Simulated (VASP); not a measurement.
# Cl: single point with PBE

Cl:

```
CELL_PARAMETERS angstrom
4.09106 -2.23084 0.00000
4.09106 2.23084 0.00000
0.00000 0.00000 8.66202
ATOMIC_POSITIONS crystal
Cl 0.88632 0.11368 0.10641
Cl 0.61368 0.38632 0.60641
Cl 0.11368 0.88632 0.89359
Cl 0.38632 0.61368 0.39359
```

```
Program                : VASP 6.6.1
Task                   : single point
Functional             : PBE
Potentials or basis    : VASP PAW PBE potentials, release 64 (Cl)
Cutoff                 : 520 eV
k mesh                 : 7 × 7 × 4
Occupations            : fermi-dirac, width 0.05 eV
Spin                   : no spin polarisation
Dipole correction      : no
Further INCAR settings : ALGO = Normal; EDIFF = 1e-07; NBANDS = 22
```

* Pressure: -2.1 GPa
* Largest force: 1.213 eV/Å
* Band gap on the k mesh: 1.97 eV

Forces in eV/Å, atoms in the order of the input:
```
Cl   0.000 -0.610 -1.049
Cl   0.000  0.610 -1.049
Cl   0.000  0.610  1.049
Cl   0.000 -0.610  1.049
```

Stress tensor (GPa, compression positive):
```
-0.09  0.00  0.00
 0.00 -1.64  0.00
 0.00  0.00 -4.69
```

Levels at points of the mesh, in eV from the valence-band top:
```
           k point  band 10  band 11  band 12  band 13  band 14  band 15  band 16  band 17  band 18  band 19
(0.00, 0.00, 0.00)    -2.12    -0.65    -0.28    -0.17     0.00     1.97     2.64     6.28     7.28     8.83
(0.00, 0.00, 0.50)    -2.16    -0.48    -0.48    -0.13    -0.13     2.28     2.28     6.81     6.81     9.41
```

It took 3.4 min on 1 thread of Intel(R) Xeon(R) Processor (Emerald Rapids) (shared host), peak memory 0.32 GiB.

Caveat: this functional lacks dispersion, which holds the molecules together, so the pressure and a relaxed volume are unreliable; forces of over 1 eV/Å act on the atoms, so gaps and moduli don't describe the material at rest. A k mesh can miss the band edges.
